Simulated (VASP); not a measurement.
# Si (Fd-3m) in VASP: a series of runs

Runs on Si. Level: PBE. Tasks: relaxation of cell and atoms, single point.

Everything below comes from runs of VASP 6.6.1. Logs are shortened: lines on timing, memory, paths and dates and some standing lists are left out, and cuts for length are marked.

## Step 1: The cell of the first run

Symmetry: Fd-3m, No. 227, cubic system. Conventional cell: a = 5.470 Å, b = 5.470 Å, c = 5.470 Å, α = 90.00°, β = 90.00°, γ = 90.00°. Si (site symmetry -43m) has 4 Si at 2.37 Å within 3.1 Å.

## Step 2: Relaxation of cell and atoms, PBE

File INCAR:

```
ALGO = Normal
EDIFF = 1E-7
EDIFFG = -0.001
ENCUT = 500
GGA = PE
GGA_COMPAT = F
IBRION = 2
ISIF = 3
ISMEAR = 0
LASPH = T
LCHARG = F
LREAL = F
LWAVE = F
NELM = 120
NELMIN = 4
NSW = 80
PREC = Accurate
SIGMA = 0.01
```

File KPOINTS:

```
k-points
0
Gamma
  12 12 12
```

File POSCAR:

```
Si
1.0
    0.0000000000      2.7350874632      2.7350874632
    2.7350874632      0.0000000000      2.7350874632
    2.7350874632      2.7350874632      0.0000000000
Si
2
Direct
    0.7500000000      0.7500000000      0.7500000000
    0.5000000000      0.5000000000      0.5000000000
```

Potentials or basis: VASP PAW PBE potentials, release 64 (Si).

On the command line:

```sh
$ cat potpaw_PBE.64/Si/POTCAR > POTCAR
$ mpirun -np 1 vasp_std > vasp.out
```

OUTCAR:

```text
EDIFF = 1E-7
   EDIFFG = -0.001
   ENCUT = 500
   GGA = PE
   IBRION = 2
   ISIF = 3
   ISMEAR = 0
   LASPH = T
   LREAL = F
   NELM = 120
   NELMIN = 4
   NSW = 80
   PREC = Accurate

 ion  position               nearest neighbor table
   1  0.750  0.750  0.750-   2 2.37   2 2.37   2 2.37   2 2.37
   2  0.500  0.500  0.500-   1 2.37   1 2.37   1 2.37   1 2.37

  LATTYP: Found a face centered cubic cell.
 ALAT       =     5.4701749264

  Lattice vectors:

 A1 = (   0.0000000000,   2.7350874632,   2.7350874632)
 A2 = (   2.7350874632,   0.0000000000,   2.7350874632)
 A3 = (   2.7350874632,   2.7350874632,   0.0000000000)

Analysis of symmetry for initial positions (statically):
=====================================================================
 Subroutine PRICEL returns:
 Original cell was already a primitive cell.

 Routine SETGRP: Setting up the symmetry group for a
 face centered cubic supercell.

 Subroutine GETGRP returns: Found 48 space group operations
 (whereof 24 operations were pure point group operations)
 out of a pool of 48 trial point group operations.

The static configuration has the point symmetry T_d .
 The point group associated with its full space group is O_h .

Analysis of symmetry for dynamics (positions and initial velocities):
=====================================================================
 Subroutine PRICEL returns:
 Original cell was already a primitive cell.

 Routine SETGRP: Setting up the symmetry group for a
 face centered cubic supercell.

 Subroutine GETGRP returns: Found 48 space group operations
 (whereof 24 operations were pure point group operations)
 out of a pool of 48 trial point group operations.

The dynamic configuration has the point symmetry T_d .
 The point group associated with its full space group is O_h .

 Subroutine INISYM returns: Found 48 space group operations
 (whereof 24 operations are pure point group operations),
 and found     1 'primitive' translations

----------------------------------------------------------------------------------------

                                     Primitive cell

  volume of cell :      40.9208

  direct lattice vectors                    reciprocal lattice vectors
     0.000000000  2.735087463  2.735087463    -0.182809510  0.182809510  0.182809510
     2.735087463  0.000000000  2.735087463     0.182809510 -0.182809510  0.182809510
     2.735087463  2.735087463  0.000000000     0.182809510  0.182809510 -0.182809510

  length of vectors
     3.867997785  3.867997785  3.867997785     0.316635360  0.316635360  0.316635360

  position of ions in fractional coordinates (direct lattice)
     0.750000000  0.750000000  0.750000000
     0.500000000  0.500000000  0.500000000

  ion indices of the primitive-cell ions
   primitive index   ion index
                 1           1
                 2           2

----------------------------------------------------------------------------------------

 KPOINTS: k-points

Automatic generation of k-mesh.
 Grid dimensions read from file:
 generate k-points for:   12   12   12

 Generating k-lattice:

  Cartesian coordinates                     Fractional coordinates (reciprocal lattice)
    -0.015234126  0.015234126  0.015234126     0.083333333  0.000000000  0.000000000
     0.015234126 -0.015234126  0.015234126     0.000000000  0.083333333  0.000000000
     0.015234126  0.015234126 -0.015234126     0.000000000  0.000000000  0.083333333

  Length of vectors
     0.026386280  0.026386280  0.026386280

  Shift w.r.t. Gamma in fractional coordinates (k-lattice)
     0.000000000  0.000000000  0.000000000

 Subroutine IBZKPT returns following result:
 ===========================================

 Found     72 irreducible k-points:

 Following reciprocal coordinates:
            Coordinates               Weight
  0.000000  0.000000  0.000000      1.000000
  0.083333  0.000000  0.000000      8.000000
  0.166667  0.000000  0.000000      8.000000
  0.250000  0.000000  0.000000      8.000000
  0.333333  0.000000  0.000000      8.000000
  0.416667  0.000000  0.000000      8.000000
[... 16 lines left out ...]
  0.500000  0.166667  0.000000     24.000000
 -0.416667  0.166667  0.000000     24.000000
 [... further k-points ...]
   k-points           NKPTS =     72   k-points in BZ     NKDIM =     72   number of bands    NBANDS=      8
   number of dos      NEDOS =    301   number of ions     NIONS =      2
   total plane-waves  NPLWV =  21952
   dimension x,y,z NGX =    28 NGY =   28 NGZ =   28
   dimension x,y,z NGXF=    56 NGYF=   56 NGZF=   56
   ions per type =               2
   NGX,Y,Z   is equivalent  to a cutoff of  12.03, 12.03, 12.03 a.u.
   NGXF,Y,Z  is equivalent  to a cutoff of  24.07, 24.07, 24.07 a.u.
 SYSTEM =  unknown system
   PREC   = accura    normal or accurate (medium, high low for compatibility)
   ISTART =      0    job   : 0-new  1-cont  2-samecut
   ICHARG =      2    charge: 1-file 2-atom 10-const
   ISPIN  =      1    spin polarized calculation?
   LNONCOLLINEAR =      F non collinear calculations
   LSORBIT =      F    spin-orbit coupling
   LASPH  =      T    aspherical Exc in radial PAW
   ENCUT  =  500.0 eV  36.75 Ry    6.06 a.u.   7.05  7.05  7.05*2*pi/ulx,y,z
   NELM   =    120;   NELMIN=  4; NELMDL= -5     # of ELM steps
   EDIFF  = 0.1E-06   stopping-criterion for ELM
   LREAL  =      F    real-space projection
   EDIFFG = -.1E-02   stopping-criterion for IOM
   NSW    =     80    number of steps for IOM
   IBRION =      2    ionic relax: 0-MD 1-quasi-New 2-CG
   NFREE  =      1    steps in history (QN), initial steepest desc. (CG)
   ISIF   =      3    stress and relaxation
   ISYM   =      2    0-nonsym 1-usesym 2-fastsym
   POTIM  = 0.5000    time-step for ionic-motion
   TEBEG  =    0.0;   TEEND  =   0.0 temperature during run
   PSTRESS=    0.0 pullay stress
   NELECT =       8.0000    total number of electrons
   NUPDOWN=      -1.0000    fix difference up-down
   EMIN   =  10.00;   EMAX   =-10.00  energy-range for DOS
   EFERMI =   0.00;   METHOD = LEGACY
   ISMEAR =     0;   SIGMA  =   0.01  broadening in eV -4-tet -1-fermi 0-gaus
   EFERMI_NEDOS =   21; number of points for ismear=-14 and -15
   IALGO  =     38    algorithm
   IMIX   =      4    mixing-type and parameters
     AMIX     =   0.40;   BMIX     =  1.00
     AMIX_MAG =   1.60;   BMIX_MAG =  1.00
  volume/ion in A,a.u.               =      20.46       138.07
  Fermi-wavevector in a.u.,A,eV,Ry     =   0.950146  1.795515 12.283029  0.902777
  Thomas-Fermi vector in A             =   2.078495
   LORBIT       =      0    0 simple, 1 ext, 2 COOP (PROOUT), +10 PAW based schemes
   GGA     = PE    functional components
   LHFCALC =     F    Hartree Fock is set to
   AEXX    =    0.0000 exact exchange contribution
   IVDW    =     0    specifies the selected vdW correction
   LEPSILON=     F    determine dielectric tensor
   LRPA    =     F    only Hartree local field effects (RPA)
 conjugate gradient relaxation of ions
 non-spin polarized calculation
 Gauss-broadening in eV      SIGMA  =   0.01
  energy-cutoff  :      500.00
  volume of cell :       40.92
 maximum number of plane-waves:      1056
   NGX = 15   NGY = 15   NGZ = 15

--------------------------------------- Ionic step        1  -------------------------------------------

 number of electron       8.0000000 magnetization

 Free energy of the ion-electron system (eV)
  ---------------------------------------------------
  ext. energy  EPLUGINS =         0.00000000
  ---------------------------------------------------
  free energy    TOTEN  =       -10.84975796 eV

  energy without entropy =      -10.84975796  energy(sigma->0) =      -10.84975796

------------------------ aborting loop because EDIFF is reached ----------------------------------------

  FORCE on cell =-STRESS in cart. coord.  units (eV):
  Direction    XX          YY          ZZ          XY          YZ          ZX
  --------------------------------------------------------------------------------------
  -------------------------------------------------------------------------------------
  Total       -0.0199958     -0.0199958     -0.0199958     -0.0000000     -0.0000000     -0.0000000
  in kB       -0.7828997     -0.7828997     -0.7828997     -0.0000000     -0.0000000     -0.0000000
  external PRESSURE =      -0.7828997 kB  Pullay stress =       0.0000000 kB
[... 57 lines left out ...]
  energy  without entropy=      -10.8497645360  energy(sigma->0) =      -10.84976454

--------------------------------------- Ionic step        3  -------------------------------------------

 number of electron       8.0000000 magnetization

 Free energy of the ion-electron system (eV)
  ---------------------------------------------------
  ext. energy  EPLUGINS =         0.00000000
  ---------------------------------------------------
  free energy    TOTEN  =       -10.84976796 eV

  energy without entropy =      -10.84976796  energy(sigma->0) =      -10.84976796

 E-fermi :   5.7204     XC(G=0):  -9.3279

 val. band max:        5.6173314370   @ k =   0.0000   0.0000   0.0000
 cond. band min:       6.2274154736   @ k =   0.4167   0.4167   0.0000
 fundamental gap:      0.6100840366
 Fermi energy:         5.7203753687

 k-point     1 :       0.0000    0.0000    0.0000
  band No.  band energies     occupation
      1      -6.1983      2.00000
      2       5.6173      2.00000
      3       5.6173      2.00000
      4       5.6173      2.00000
      5       8.1744      0.00000
      6       8.1744      0.00000
      7       8.1744      0.00000
      8       8.7529      0.00000
[... 243 lines left out ...]
 k-point    24 :      -0.4167    0.1667    0.0000
  band No.  band energies     occupation
      1      -3.6491      2.00000
      2      -1.0619      2.00000
      3       2.6775      2.00000
      4       4.0560      2.00000
      5       7.7928      0.00000
      6       9.6390      0.00000
      7      10.0001      0.00000
      8      13.5149      0.00000

 [... further k-points ...]

------------------------ aborting loop because EDIFF is reached ----------------------------------------

  FORCE on cell =-STRESS in cart. coord.  units (eV):
  Direction    XX          YY          ZZ          XY          YZ          ZX
  --------------------------------------------------------------------------------------
  -------------------------------------------------------------------------------------
  Total        0.0013484      0.0013484      0.0013484      0.0000000      0.0000000      0.0000000
  in kB        0.0528426      0.0528426      0.0528426      0.0000000      0.0000000      0.0000000
  external PRESSURE =       0.0528426 kB  Pullay stress =       0.0000000 kB
[... 17 lines left out ...]
  FREE ENERGIE OF THE ION-ELECTRON SYSTEM (eV)
  ---------------------------------------------------
  free  energy   TOTEN  =       -10.8497679589 eV

  energy  without entropy=      -10.8497679589  energy(sigma->0) =      -10.84976796

 reached required accuracy - stopping structural energy minimisation
```

It took 66 s on 1 thread of Intel Xeon 8481C, shared host; peak memory 0.15 GiB.

What came out:

```
Free energy                           : -10.8498 eV
Relaxed volume                        : 20.44 Å³/atom
Relaxed cell                          : a = 3.867 Å, b = 3.867 Å, c = 3.867 Å, α = 60.00°, β = 60.00°, γ = 60.00°
Space group after relaxing (to 0.1 Å) : Fd-3m (No. 227)
Energy gained by relaxing             : 0.0 meV/atom
Ionic steps                           : 3
Pressure after relaxing               : 0.0 GPa
Band gap on the k mesh                : 0.61 eV (least direct gap 2.56 eV)
```

Final structure:
```
CELL_PARAMETERS angstrom
0.00000 2.73423 2.73423
2.73423 0.00000 2.73423
2.73423 2.73423 0.00000
ATOMIC_POSITIONS crystal
Si 0.75000 0.75000 0.75000
Si 0.50000 0.50000 0.50000
```

Levels at points of the mesh, in eV from the valence-band top:
| k point | band 1 | band 2 | band 3 | band 4 | band 5 | band 6 | band 7 | band 8 |
| --- | --- | --- | --- | --- | --- | --- | --- | --- |
| (0.00, 0.00, 0.00) | -11.82 | 0.00 | 0.00 | 0.00 | 2.56 | 2.56 | 2.56 | 3.14 |
| (0.50, 0.00, 0.00) | -9.54 | -6.87 | -1.18 | -1.18 | 1.47 | 3.35 | 3.35 | 7.70 |
| (0.50, 0.50, 0.00) | -7.75 | -7.75 | -2.79 | -2.79 | 0.75 | 0.75 | 9.94 | 9.94 |

A k mesh can miss the band edges.

## Step 3: Single point, PBE (21.07 Å³/atom)

This run uses another cell than the first one, of 21.07 Å³/atom.

File INCAR:

```
PREC = Accurate ; ENCUT = 500
EDIFF = 1E-6 ; ISMEAR = 0
SIGMA = 0.02 ; LREAL = False
LASPH = True ; NELM = 120
ALGO = Normal ; ISIF = 2
LWAVE = False ; LCHARG = True
GGA = PE ; LELF = True
LVHAR = True ; NBANDS = 11
GGA_COMPAT = False
```

File KPOINTS:

```
regular mesh
0
Gamma
  10 10 10
```

File POSCAR:

```
Si
1.0
    0.0000000000      2.7621692983      2.7621692983
    2.7621692983      0.0000000000      2.7621692983
    2.7621692983      2.7621692983      0.0000000000
Si
2
Direct
    0.7500000000      0.7500000000      0.7500000000
    0.5000000000      0.5000000000      0.5000000000
```

Potentials or basis: VASP PAW PBE potentials, release 64 (Si).

On the command line:

```sh
$ cat potpaw_PBE.64/Si/POTCAR > POTCAR
$ mpirun -np 1 vasp_std > vasp.out
```

It took 14 s on 1 thread of Intel Xeon 8481C, shared host; peak memory 0.15 GiB.

The run converged. Its results:

- Free energy: -10.8390 eV
- Pressure: -2.5 GPa
- Band gap on the k mesh: 0.67 eV (least direct gap 2.51 eV)

Levels at points of the mesh, in eV from the valence-band top:
| k point | band 1 | band 2 | band 3 | band 4 | band 5 | band 6 | band 7 | band 8 | band 9 |
| --- | --- | --- | --- | --- | --- | --- | --- | --- | --- |
| (0.00, 0.00, 0.00) | -11.61 | 0.00 | 0.00 | 0.00 | 2.54 | 2.54 | 2.54 | 2.79 | 7.69 |
| (0.50, 0.00, 0.00) | -9.41 | -6.73 | -1.15 | -1.15 | 1.36 | 3.36 | 3.36 | 7.66 | 10.42 |
| (0.50, 0.50, 0.00) | -7.65 | -7.65 | -2.72 | -2.72 | 0.81 | 0.81 | 9.68 | 9.68 | 10.81 |

A k mesh can miss the band edges.

[end of part 1 of 2]
